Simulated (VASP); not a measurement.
# GaN (Fm-3m) in VASP: further runs, part 3 of 3

VASP 6.6.1. The steps go on from the part before.

### Step 5. Single point, PBE

Input file INCAR:

```
PREC = Accurate
ENCUT = 600
EDIFF = 1E-6
ISMEAR = 1
SIGMA = 0.05
LREAL = F
LASPH = T
NELM = 120
ALGO = Normal
ISIF = 2
LWAVE = F
LCHARG = F
GGA = PE
NBANDS = 16
GGA_COMPAT = F
```

Input file KPOINTS:

```
Automatic mesh
0
Gamma
  8 8 8
```

Input file POSCAR:

```
GaN
1.0
    0.0000000000      2.1085152350      2.1085152350
    2.1085152350      0.0000000000      2.1085152350
    2.1085152350      2.1085152350      0.0000000000
Ga N
1 1
Direct
    0.0000000000      0.0000000000      0.0000000000
    0.5000000000      0.5000000000      0.5000000000
```

Potentials or basis: VASP PAW PBE potentials, release 64 (Ga_d, N).

Launch:

```console
$ cat potpaw_PBE.64/Ga_d/POTCAR potpaw_PBE.64/N/POTCAR > POTCAR
$ mpirun -np 1 vasp_std > vasp.out
```

OUTCAR:

```text
PREC = Accurate
   ENCUT = 600
   EDIFF = 1E-6
   ISMEAR = 1
   LREAL = F
   LASPH = T
   NELM = 120
   ISIF = 2
   GGA = PE

 ion  position               nearest neighbor table
   1  0.000  0.000  0.000-   2 2.11   2 2.11   2 2.11   2 2.11   2 2.11   2 2.11
   2  0.500  0.500  0.500-   1 2.11   1 2.11   1 2.11   1 2.11   1 2.11   1 2.11

  LATTYP: Found a face centered cubic cell.
 ALAT       =     4.2170304700

  Lattice vectors:

 A1 = (   0.0000000000,   2.1085152350,   2.1085152350)
 A2 = (   2.1085152350,   0.0000000000,   2.1085152350)
 A3 = (   2.1085152350,   2.1085152350,   0.0000000000)

Analysis of symmetry for initial positions (statically):
=====================================================================
 Subroutine PRICEL returns:
 Original cell was already a primitive cell.

 Routine SETGRP: Setting up the symmetry group for a
 face centered cubic supercell.

 Subroutine GETGRP returns: Found 48 space group operations
 (whereof 48 operations were pure point group operations)
 out of a pool of 48 trial point group operations.

The static configuration has the point symmetry O_h .

Analysis of symmetry for dynamics (positions and initial velocities):
=====================================================================
 Subroutine PRICEL returns:
 Original cell was already a primitive cell.

 Routine SETGRP: Setting up the symmetry group for a
 face centered cubic supercell.

 Subroutine GETGRP returns: Found 48 space group operations
 (whereof 48 operations were pure point group operations)
 out of a pool of 48 trial point group operations.

The dynamic configuration has the point symmetry O_h .

 Subroutine INISYM returns: Found 48 space group operations
 (whereof 48 operations are pure point group operations),
 and found     1 'primitive' translations

----------------------------------------------------------------------------------------

[... 111 lines left out ...]
     AMIX     =   0.40;   BMIX     =  1.00
     AMIX_MAG =   1.60;   BMIX_MAG =  1.00
  volume/ion in A,a.u.               =       9.37        63.26
  Fermi-wavevector in a.u.,A,eV,Ry     =   1.615024  3.051952 35.488101  2.608302
  Thomas-Fermi vector in A             =   2.709838
   LORBIT       =      0    0 simple, 1 ext, 2 COOP (PROOUT), +10 PAW based schemes
   GGA     = PE    functional components
   LHFCALC =     F    Hartree Fock is set to
   AEXX    =    0.0000 exact exchange contribution
   IVDW    =     0    specifies the selected vdW correction
   LEPSILON=     F    determine dielectric tensor
   LRPA    =     F    only Hartree local field effects (RPA)
 non-spin polarized calculation
 Methfessel and Paxton  Order N= 1 SIGMA  =   0.05
  energy-cutoff  :      600.00
  volume of cell :       18.75
 maximum number of plane-waves:       638
   NGX = 11   NGY = 11   NGZ = 11

 number of electron      18.0000008 magnetization

 Free energy of the ion-electron system (eV)
  ---------------------------------------------------
  ext. energy  EPLUGINS =         0.00000000
  ---------------------------------------------------
  free energy    TOTEN  =       -11.18549920 eV

  energy without entropy =      -11.18563693  energy(sigma->0) =      -11.18554511

 E-fermi :   8.0096     XC(G=0): -13.1184

 val. band max:        7.9675234928   @ k =  -0.2500   0.1250   0.0000
 cond. band min:       8.6186473868   @ k =   0.5000   0.5000   0.0000
 fundamental gap:      0.6511238940
 Fermi energy:         8.0095748110

 k-point     1 :       0.0000    0.0000    0.0000
  band No.  band energies     occupation
      1      -9.3868      2.00000
      2      -6.0039      2.00000
      3      -6.0039      2.00000
      4      -6.0039      2.00000
      5      -5.9079      2.00000
      6      -5.9079      2.00000
[... 433 lines left out ...]
      3      -6.0363      2.00000
      4      -5.9545      2.00000
      5      -5.7684      2.00000
      6      -4.4743      2.00000
[... 8 lines left out ...]
     15      27.0269      0.00000
     16      31.7020      0.00000

 [... further k-points ...]

------------------------ aborting loop because EDIFF is reached ----------------------------------------

  FORCE on cell =-STRESS in cart. coord.  units (eV):
  Direction    XX          YY          ZZ          XY          YZ          ZX
  --------------------------------------------------------------------------------------
  -------------------------------------------------------------------------------------
  Total        1.0386801      1.0386801      1.0386801     -0.0000000      0.0000000      0.0000000
  in kB       88.7630391     88.7630391     88.7630391     -0.0000000      0.0000000      0.0000000
  external PRESSURE =      88.7630391 kB  Pullay stress =       0.0000000 kB

 VOLUME and BASIS-vectors are now :
 -----------------------------------------------------------------------------
  energy-cutoff  :      600.00
  volume of cell :       18.75
      direct lattice vectors                 reciprocal lattice vectors
     0.000000000  2.108515235  2.108515235    -0.237133691  0.237133691  0.237133691
     2.108515235  0.000000000  2.108515235     0.237133691 -0.237133691  0.237133691
     2.108515235  2.108515235  0.000000000     0.237133691  0.237133691 -0.237133691

 POSITION                                       TOTAL-FORCE (eV/Angst)
 -----------------------------------------------------------------------------------
      0.00000      0.00000      0.00000        -0.000000     -0.000000      0.000000
      2.10852      2.10852      2.10852         0.000000      0.000000      0.000000
 -----------------------------------------------------------------------------------
    total drift:                                0.000000     -0.000000     -0.000000

  FREE ENERGIE OF THE ION-ELECTRON SYSTEM (eV)
  ---------------------------------------------------
  free  energy   TOTEN  =       -11.1854992021 eV

  energy  without entropy=      -11.1856369284  energy(sigma->0) =      -11.18554511
```

Run time: 5.6 s. Hardware: 1 thread of Intel Xeon Platinum 8488C (Sapphire Rapids), shared host; peak memory 0.14 GiB.

What came out:

```yaml
Free_energy: -11.1855 eV
Pressure: 8.9 GPa
Band_gap_on_the_k_mesh: 0.65 eV (least direct gap 2.83 eV)
```

Caveat: the cell stands under pressure; the structure was generated, so it needn't be the stable form of GaN. A k mesh can miss the band edges.

### Step 6. Single point, HSE06

POSCAR is that of step 5.

Input file INCAR.step1:

```
SYSTEM = GaN
ALGO     = Normal         ! electronic algorithm
EDIFF    = 1E-5           ! SCF threshold, eV
ENCUT    = 520            ! plane-wave cutoff, eV
GGA      = PE             ! functional
GGA_COMPAT= .FALSE.      
ISIF     = 2              ! what is computed and relaxed
ISMEAR   = 0              ! smearing method
LASPH    = .TRUE.         ! aspherical terms in the spheres
LREAL    = .FALSE.        ! projectors in reciprocal space
LWAVE    = .TRUE.         ! write WAVECAR
NBANDS   = 16             ! bands
NELM     = 120            ! most SCF steps
PREC     = Accurate       ! precision mode
SIGMA    = 0.01           ! smearing width, eV
```

Input file INCAR.step2:

```
SYSTEM = GaN
ALGO     = Normal         ! electronic algorithm
EDIFF    = 1E-6           ! SCF threshold, eV
ENCUT    = 520            ! plane-wave cutoff, eV
GGA      = PE             ! functional
GGA_COMPAT= .FALSE.      
HFSCREEN = 0.2079         ! screening, 1/A
ISIF     = 2              ! what is computed and relaxed
ISMEAR   = 0              ! smearing method
ISTART   = 1            
LASPH    = .TRUE.         ! aspherical terms in the spheres
LCHARG   = .TRUE.         ! write CHGCAR
LELF     = .TRUE.         ! ELF
LHFCALC  = .TRUE.         ! exact exchange
LREAL    = .FALSE.        ! projectors in reciprocal space
LVHAR    = .TRUE.       
LWAVE    = .FALSE.        ! write WAVECAR
NBANDS   = 16             ! bands
NELM     = 120            ! most SCF steps
PREC     = Accurate       ! precision mode
PRECFOCK = Normal       
SIGMA    = 0.01           ! smearing width, eV
```

Input file KPOINTS:

```
k-points
0
G
  4 4 4
  0 0 0
```

Potentials or basis: VASP PAW PBE potentials, release 64 (Ga_d, N).

Launch:

```console
$ cat potpaw_PBE.64/Ga_d/POTCAR potpaw_PBE.64/N/POTCAR > POTCAR
$ cp INCAR.step1 INCAR
$ mpirun -np 1 vasp_std > vasp.out
$ cp INCAR.step2 INCAR
$ mpirun -np 1 vasp_std > vasp.out
```

Run time: 2.7 min. Hardware: 1 thread of Intel Xeon Platinum 8488C (Sapphire Rapids), shared host; peak memory 0.25 GiB.

It converged, with:

```
Free energy            : -13.6738 eV
Pressure               : -0.9 GPa
Band gap on the k mesh : 2.10 eV (least direct gap 4.20 eV)
```

Levels at points of the mesh, in eV from the valence-band top:
| k point | band 7 | band 8 | band 9 | band 10 | band 11 | band 12 |
| --- | --- | --- | --- | --- | --- | --- |
| (0.00, 0.00, 0.00) | -0.31 | -0.31 | -0.31 | 3.89 | 16.36 | 16.36 |
| (0.50, 0.00, 0.00) | -8.77 | 0.00 | 0.00 | 6.19 | 10.82 | 10.82 |
| (0.50, 0.50, 0.00) | -7.57 | -3.10 | -3.10 | 2.10 | 9.14 | 14.29 |

Caveat: the k points lie up to 0.65 Å⁻¹ apart; the structure was generated, so it needn't be the stable form of GaN; the PAW data sets were made with another functional, which shifts forces and pressure a little.

### Step 7. The runs side by side

```csv
level,k mesh,cutoff (eV),smearing,grid for exact exchange (PRECFOCK),share of exact exchange,screening parameter,gap on the mesh (eV),pressure (GPa)
PBE,4 × 4 × 4,600,gaussian 0.01 eV,-,-,-,0.72,8.2
PBE,8 × 8 × 8,600,methfessel-paxton 0.2 eV,-,-,-,0.65,8.9
PBE,8 × 8 × 8,600,gaussian 0.2 eV,-,-,-,0.65,8.9
PBE,8 × 8 × 8,600,methfessel-paxton 0.05 eV,-,-,-,0.65,8.9
HSE06,4 × 4 × 4,520,gaussian 0.01 eV,Normal,0.25,0.2079 1/Å,2.10,-0.9
```

Alike in all rows: task single point; potentials or basis VASP PAW PBE potentials, release 64 (Ga_d, N); no spin polarisation; cell as given.

Caveats: some runs use coarse meshes; the structure was generated, so it needn't be the stable form of GaN; the cell stands under pressure (at least some runs); the PAW data sets were made with another functional, which shifts forces and pressure a little (at least some runs).

Total energies depend on the potentials used, so only differences within one code and one set of settings carry meaning.
